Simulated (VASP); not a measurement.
# YbB2 (P6/mmm) in VASP: notebook

The runs below take YbB2 through relaxation of shape and atoms at fixed volume, with PBE.

Everything below comes from runs of VASP 6.6.1. Logs are shortened: lines on timing, memory, paths and dates and some standing lists are left out, and cuts for length are marked.

## 1. The cell of the first run

It takes space group P6/mmm (No. 191, hexagonal). Conventional cell: a = 3.187 Å, b = 3.187 Å, c = 3.790 Å, α = 90.00°, β = 90.00°, γ = 120.00°. Within 3.5 Å of Yb (site symmetry 6/mmm) lie 12 B at 2.64 Å and 6 Yb at 3.19 Å. B (site symmetry -6m2) has 3 B at 1.84 Å within 2.4 Å.

## 2. Relaxation of shape and atoms at fixed volume, PBE (11.11 Å³/atom)

Input file INCAR:

```
SYSTEM = YbB2
  ALGO = Normal
  EDIFF = 1E-6
  EDIFFG = -0.01
  ENCUT = 600
  GGA = PE
  IBRION = 2
  ISIF = 4
  ISMEAR = 0
  LASPH = .TRUE.
  LCHARG = .FALSE.
  LREAL = .FALSE.
  LWAVE = .FALSE.
  NELM = 80
  NSW = 60
  PREC = Accurate
  SIGMA = 0.05
```

Input file KPOINTS:

```
k-points
0
G
  14 14 10
  0 0 0
```

Input file POSCAR:

```
YbB2
1.0
    3.1874608987      0.0000000000      0.0000000000
   -1.5937304494      2.7604221118      0.0000000000
    0.0000000000      0.0000000000      3.7896510416
Yb B
1 2
Direct
    0.0000000000      0.0000000000      0.0000000000
    0.3333333333      0.6666666667      0.5000000000
    0.6666666667      0.3333333333      0.5000000000
```

Potentials or basis: VASP PAW PBE potentials, release 64 (Yb, B).

The run is started by

```console
cat potpaw_PBE.64/Yb/POTCAR potpaw_PBE.64/B/POTCAR > POTCAR
mpirun -np 1 vasp_std > vasp.out
```

OUTCAR:

```text
SYSTEM = YbB2
   EDIFF = 1E-6
   EDIFFG = -0.01
   ENCUT = 600
   GGA = PE
   IBRION = 2
   ISIF = 4
   ISMEAR = 0
   LASPH = .TRUE.
   LREAL = .FALSE.
   NELM = 80
   NSW = 60
   PREC = Accurate

 ion  position               nearest neighbor table
   1  0.000  0.000  0.000-   2 2.64   3 2.64   2 2.64   3 2.64   2 2.64   2 2.64   3 2.64   3 2.64
                             3 2.64   3 2.64   2 2.64   2 2.64
   2  0.333  0.667  0.500-   3 1.84   3 1.84   3 1.84   1 2.64   1 2.64   1 2.64   1 2.64   1 2.64
                             1 2.64
   3  0.667  0.333  0.500-   2 1.84   2 1.84   2 1.84   1 2.64   1 2.64   1 2.64   1 2.64   1 2.64
                             1 2.64

  LATTYP: Found a hexagonal cell.
 ALAT       =     3.1874608987
 C/A-ratio  =     1.1889247153

  Lattice vectors:

 A1 = (   3.1874608987,   0.0000000000,   0.0000000000)
 A2 = (  -1.5937304494,   2.7604221118,   0.0000000000)
 A3 = (   0.0000000000,   0.0000000000,   3.7896510416)

Analysis of symmetry for initial positions (statically):
=====================================================================
 Subroutine PRICEL returns:
 Original cell was already a primitive cell.

 Routine SETGRP: Setting up the symmetry group for a
 hexagonal supercell.

 Subroutine GETGRP returns: Found 24 space group operations
 (whereof 24 operations were pure point group operations)
 out of a pool of 24 trial point group operations.

The static configuration has the point symmetry D_6h.

Analysis of symmetry for dynamics (positions and initial velocities):
=====================================================================
 Subroutine PRICEL returns:
 Original cell was already a primitive cell.

 Routine SETGRP: Setting up the symmetry group for a
 hexagonal supercell.

 Subroutine GETGRP returns: Found 24 space group operations
 (whereof 24 operations were pure point group operations)
 out of a pool of 24 trial point group operations.

The dynamic configuration has the point symmetry D_6h.

 Subroutine INISYM returns: Found 24 space group operations
 (whereof 24 operations are pure point group operations),
 and found     1 'primitive' translations

----------------------------------------------------------------------------------------

                                     Primitive cell

  volume of cell :      33.3441

  direct lattice vectors                    reciprocal lattice vectors
     3.187460899  0.000000000  0.000000000     0.313729339  0.181131718  0.000000000
    -1.593730449  2.760422112  0.000000000     0.000000000  0.362263436  0.000000000
     0.000000000  0.000000000  3.789651042     0.000000000  0.000000000  0.263876539

  length of vectors
     3.187460899  3.187460899  3.789651042     0.362263436  0.362263436  0.263876539

  position of ions in fractional coordinates (direct lattice)
     0.000000000  0.000000000  0.000000000
     0.333333333  0.666666667  0.500000000
     0.666666667  0.333333333  0.500000000

  ion indices of the primitive-cell ions
   primitive index   ion index
                 1           1
                 2           2
                 3           3

----------------------------------------------------------------------------------------

 KPOINTS: k-points

Automatic generation of k-mesh.
 Grid dimensions read from file:
 generate k-points for:   14   14   10

 Generating k-lattice:

  Cartesian coordinates                     Fractional coordinates (reciprocal lattice)
     0.022409238  0.012937980  0.000000000     0.071428571  0.000000000  0.000000000
     0.000000000  0.025875960  0.000000000     0.000000000  0.071428571  0.000000000
     0.000000000  0.000000000  0.026387654     0.000000000  0.000000000  0.100000000

  Length of vectors
     0.025875960  0.025875960  0.026387654

  Shift w.r.t. Gamma in fractional coordinates (k-lattice)
     0.000000000  0.000000000  0.000000000

 Subroutine IBZKPT returns following result:
 ===========================================

 Found    144 irreducible k-points:

 Following reciprocal coordinates:
            Coordinates               Weight
  0.000000  0.000000  0.000000      1.000000
  0.071429 -0.000000  0.000000      6.000000
  0.142857 -0.000000  0.000000      6.000000
  0.214286 -0.000000  0.000000      6.000000
  0.285714 -0.000000  0.000000      6.000000
  0.357143 -0.000000  0.000000      6.000000
[... 16 lines left out ...]
  0.285714  0.285714  0.000000      6.000000
  0.357143  0.285714  0.000000      6.000000
 [... further k-points ...]
   k-points           NKPTS =    144   k-points in BZ     NKDIM =    144   number of bands    NBANDS=     19
   number of dos      NEDOS =    301   number of ions     NIONS =      3
   total plane-waves  NPLWV =  23520
   dimension x,y,z NGX =    28 NGY =   28 NGZ =   30
   dimension x,y,z NGXF=    56 NGYF=   56 NGZF=   60
   ions per type =               1   2
   NGX,Y,Z   is equivalent  to a cutoff of  14.60, 14.60, 13.16 a.u.
   NGXF,Y,Z  is equivalent  to a cutoff of  29.21, 29.21, 26.32 a.u.
 SYSTEM =  YbB2
   PREC   = accura    normal or accurate (medium, high low for compatibility)
   ISTART =      0    job   : 0-new  1-cont  2-samecut
   ICHARG =      2    charge: 1-file 2-atom 10-const
   ISPIN  =      1    spin polarized calculation?
   LNONCOLLINEAR =      F non collinear calculations
   LSORBIT =      F    spin-orbit coupling
   LASPH  =      T    aspherical Exc in radial PAW
   ENCUT  =  600.0 eV  44.10 Ry    6.64 a.u.   6.37  6.37  7.57*2*pi/ulx,y,z
   NELM   =     80;   NELMIN=  2; NELMDL= -5     # of ELM steps
   EDIFF  = 0.1E-05   stopping-criterion for ELM
   LREAL  =      F    real-space projection
   EDIFFG = -.1E-01   stopping-criterion for IOM
   NSW    =     60    number of steps for IOM
   IBRION =      2    ionic relax: 0-MD 1-quasi-New 2-CG
   NFREE  =      1    steps in history (QN), initial steepest desc. (CG)
   ISIF   =      4    stress and relaxation
   ISYM   =      2    0-nonsym 1-usesym 2-fastsym
   POTIM  = 0.5000    time-step for ionic-motion
   TEBEG  =    0.0;   TEEND  =   0.0 temperature during run
   PSTRESS=    0.0 pullay stress
   NELECT =      30.0000    total number of electrons
   NUPDOWN=      -1.0000    fix difference up-down
   EMIN   =  10.00;   EMAX   =-10.00  energy-range for DOS
   EFERMI =   0.00;   METHOD = LEGACY
   ISMEAR =     0;   SIGMA  =   0.05  broadening in eV -4-tet -1-fermi 0-gaus
   EFERMI_NEDOS =   21; number of points for ismear=-14 and -15
   IALGO  =     38    algorithm
   IMIX   =      4    mixing-type and parameters
     AMIX     =   0.40;   BMIX     =  1.00
     AMIX_MAG =   1.60;   BMIX_MAG =  1.00
  volume/ion in A,a.u.               =      11.11        75.01
  Fermi-wavevector in a.u.,A,eV,Ry     =   1.580430  2.986580 33.984093  2.497760
  Thomas-Fermi vector in A             =   2.680659
   LORBIT       =      0    0 simple, 1 ext, 2 COOP (PROOUT), +10 PAW based schemes
   GGA     = PE    functional components
   LHFCALC =     F    Hartree Fock is set to
   AEXX    =    0.0000 exact exchange contribution
   IVDW    =     0    specifies the selected vdW correction
   LEPSILON=     F    determine dielectric tensor
   LRPA    =     F    only Hartree local field effects (RPA)
 conjugate gradient relaxation of ions
 non-spin polarized calculation
 Gauss-broadening in eV      SIGMA  =   0.05
  energy-cutoff  :      600.00
  volume of cell :       33.34
 maximum number of plane-waves:      1131
 NGX is ok and might be reduce to    28

--------------------------------------- Ionic step        1  -------------------------------------------

 number of electron      30.0000008 magnetization

 Free energy of the ion-electron system (eV)
  ---------------------------------------------------
  ext. energy  EPLUGINS =         0.00000000
  ---------------------------------------------------
  free energy    TOTEN  =       -18.10862469 eV

  energy without entropy =      -18.10434727  energy(sigma->0) =      -18.10648598

------------------------ aborting loop because EDIFF is reached ----------------------------------------

  FORCE on cell =-STRESS in cart. coord.  units (eV):
  Direction    XX          YY          ZZ          XY          YZ          ZX
  --------------------------------------------------------------------------------------
  -------------------------------------------------------------------------------------
  Total        8.8778781      8.8778781      9.2732247     -0.0000000      0.0000000      0.0000000
  in kB      426.5796913    426.5796913    445.5759890     -0.0000000      0.0000000      0.0000000
  external PRESSURE =     432.9117905 kB  Pullay stress =       0.0000000 kB
[... 207 lines left out ...]
  energy  without entropy=      -18.1030360112  energy(sigma->0) =      -18.10517892

--------------------------------------- Ionic step        7  -------------------------------------------

 number of electron      30.0000008 magnetization

 Free energy of the ion-electron system (eV)
  ---------------------------------------------------
  ext. energy  EPLUGINS =         0.00000000
  ---------------------------------------------------
  free energy    TOTEN  =       -18.10732916 eV

  energy without entropy =      -18.10304405  energy(sigma->0) =      -18.10518660

 E-fermi :   4.2235     XC(G=0): -12.4259

 val. band max:        4.2235168013   @ k =   0.2143  -0.0000   0.2000
 cond. band min:       4.2246974092   @ k =   0.1429  -0.0000   0.0000
 fundamental gap:      0.0011806079
 Fermi energy:         4.2235243833

 k-point     1 :       0.0000    0.0000    0.0000
  band No.  band energies     occupation
      1     -46.6182      2.00000
      2     -18.8355      2.00000
      3     -18.4012      2.00000
      4     -18.4012      2.00000
      5      -7.0325      2.00000
      6       2.5914      2.00000
[... 11 lines left out ...]
     18      10.8802      0.00000
     19      11.0764      0.00000
[... 489 lines left out ...]
      3     -19.0941      2.00000
      4     -18.5838      2.00000
      5      -2.1680      2.00000
      6      -1.9475      2.00000
[... 11 lines left out ...]
     18       8.9042      0.00000
     19      11.4948      0.00000

 [... further k-points ...]

------------------------ aborting loop because EDIFF is reached ----------------------------------------

  FORCE on cell =-STRESS in cart. coord.  units (eV):
  Direction    XX          YY          ZZ          XY          YZ          ZX
  --------------------------------------------------------------------------------------
  -------------------------------------------------------------------------------------
  Total        1.3488521      1.3488521      1.3064848     -0.0000000     -0.0000000      0.0000000
  in kB       64.8119864     64.8119864     62.7762473     -0.0000000     -0.0000000      0.0000000
  external PRESSURE =      64.1334067 kB  Pullay stress =       0.0000000 kB
[... 18 lines left out ...]
  FREE ENERGIE OF THE ION-ELECTRON SYSTEM (eV)
  ---------------------------------------------------
  free  energy   TOTEN  =       -18.1073291580 eV

  energy  without entropy=      -18.1030440520  energy(sigma->0) =      -18.10518660

 reached required accuracy - stopping structural energy minimisation
```

It took 15 min on 1 thread of Intel Xeon Platinum 8488C (Sapphire Rapids), shared host; peak memory 0.28 GiB.

Results:

```
Free energy             : -18.1073 eV
Ionic steps             : 7
Pressure after relaxing : 6.4 GPa
Band gap on the k mesh  : zero (bands 15 and 16 overlap by 1.34 eV)
```

Stress tensor (GPa, compression positive):
```
6.48 0.00 0.00
0.00 6.48 0.00
0.00 0.00 6.28
```

Step by step:
| step | energy change (eV) | largest force (eV/Å) | pressure (GPa) | volume (Å³) |
| --- | --- | --- | --- | --- |
| 1 | 0.0000 | 0.0000 | 43.29 | 33.34 |
| 2 | 0.0021 | 0.0000 | 6.80 | 33.34 |
| 3 | 0.0015 | 0.0000 | 6.52 | 33.34 |
| 4 | 0.0014 | 0.0000 | 6.27 | 33.34 |
| 5 | 0.0013 | 0.0000 | 6.97 | 33.34 |
| 6 | 0.0013 | 0.0000 | 6.46 | 33.34 |
| 7 | 0.0013 | 0.0000 | 6.41 | 33.34 |

Final structure:
```
Yb B
1.0
     3.18716    0.00000    0.00000
    -1.59358    2.76016    0.00000
     0.00000    0.00000    3.79038
Yb B
1 2
Cartesian
  -1.5936 2.7602 0.0000
  0.0000 1.8401 1.8952
  1.5936 0.9201 1.8952
```

Levels at points of the mesh, in eV from the Fermi level:
| k point | band 11 | band 12 | band 13 | band 14 | band 15 | band 16 | band 17 | band 18 | band 19 |
| --- | --- | --- | --- | --- | --- | --- | --- | --- | --- |
| (0.00, 0.00, 0.00) | -0.38 | -0.38 | -0.36 | -0.36 | -0.34 | 0.08 | 6.66 | 6.66 | 6.85 |
| (0.50, 0.00, 0.00) | -0.46 | -0.36 | -0.33 | -0.26 | 0.03 | 0.08 | 3.71 | 5.97 | 7.20 |
| (0.00, 0.00, 0.50) | -0.34 | -0.30 | -0.30 | 1.05 | 1.05 | 3.70 | 3.70 | 4.02 | 4.17 |
| (0.50, 0.00, 0.50) | -0.51 | -0.44 | -0.37 | -0.31 | -0.27 | -0.01 | 5.77 | 6.46 | 8.77 |

Caveat: spin-orbit coupling is left out, which moves the levels of the heavy elements. Spin polarisation is off, so any magnetic state and its effect on volume and gap are missing.

## 3. Relaxation of shape and atoms at fixed volume, PBE (11.35 Å³/atom)

This run uses another cell than the first one, of 11.35 Å³/atom.

Input file INCAR:

```
  ALGO = Normal
  EDIFF = 1E-6
  EDIFFG = -0.01
  ENCUT = 600
  GGA = PE
  IBRION = 2
  ISIF = 4
  ISMEAR = 0
  LASPH = T
  LCHARG = F
  LREAL = F
  LWAVE = F
  NELM = 80
  NSW = 60
  PREC = Accurate
  SIGMA = 0.05
```

Input file KPOINTS:

```
k-points
0
Gamma
  14 14 10
```

Input file POSCAR:

```
YbB2
1.0
    3.2075947957      0.0000000000      0.0000000000
   -1.6037973979      2.7778585781      0.0000000000
    0.0000000000      0.0000000000      3.8201885206
Yb B
1 2
Direct
    0.0000000000      0.0000000000      0.0000000000
    0.3333333333      0.6666666667      0.5000000000
    0.6666666667      0.3333333333      0.5000000000
```

Potentials or basis: VASP PAW PBE potentials, release 64 (Yb, B).

The run is started by

```console
cat potpaw_PBE.64/Yb/POTCAR potpaw_PBE.64/B/POTCAR > POTCAR
mpirun -np 1 vasp_std > vasp.out
```

It took 4.8 min on 1 thread of Intel Xeon Platinum 8488C (Sapphire Rapids), shared host; peak memory 0.29 GiB.

Results (log left out):

| Property | Result |
| --- | --- |
| Free energy | -18.1296 eV |
| Pressure after relaxing | 3.4 GPa |
| Band gap on the k mesh | zero (bands 15 and 16 overlap by 1.30 eV) |

Stress tensor (GPa, compression positive):
```
3.50 0.00 0.00
0.00 3.50 0.00
0.00 0.00 3.32
```

Final structure:
```yaml
crystal:
  lattice:
    - [3.20759, 0.00000, 0.00000]
    - [-1.60380, 2.77786, 0.00000]
    - [0.00000, 0.00000, 3.82019]
  atoms:
    - { symbol: Yb, position: [0.00000, 0.00000, 0.00000] }
    - { symbol: B, position: [0.33333, 0.66667, 0.50000] }
    - { symbol: B, position: [0.66667, 0.33333, 0.50000] }
```

Levels at points of the mesh, in eV from the Fermi level:
| k point | band 13 | band 14 | band 15 | band 16 | band 17 | band 18 |
| --- | --- | --- | --- | --- | --- | --- |
| (0.00, 0.00, 0.00) | -0.34 | -0.34 | -0.33 | 0.07 | 6.56 | 6.56 |
| (0.50, 0.00, 0.00) | -0.32 | -0.25 | 0.07 | 0.08 | 3.64 | 5.92 |
| (0.00, 0.00, 0.50) | -0.29 | 1.03 | 1.03 | 3.69 | 3.69 | 3.97 |
| (0.50, 0.00, 0.50) | -0.36 | -0.30 | -0.26 | -0.04 | 5.65 | 6.36 |

Caveat: spin-orbit coupling is left out, which moves the levels of the heavy elements. Spin polarisation is off, so any magnetic state and its effect on volume and gap are missing.
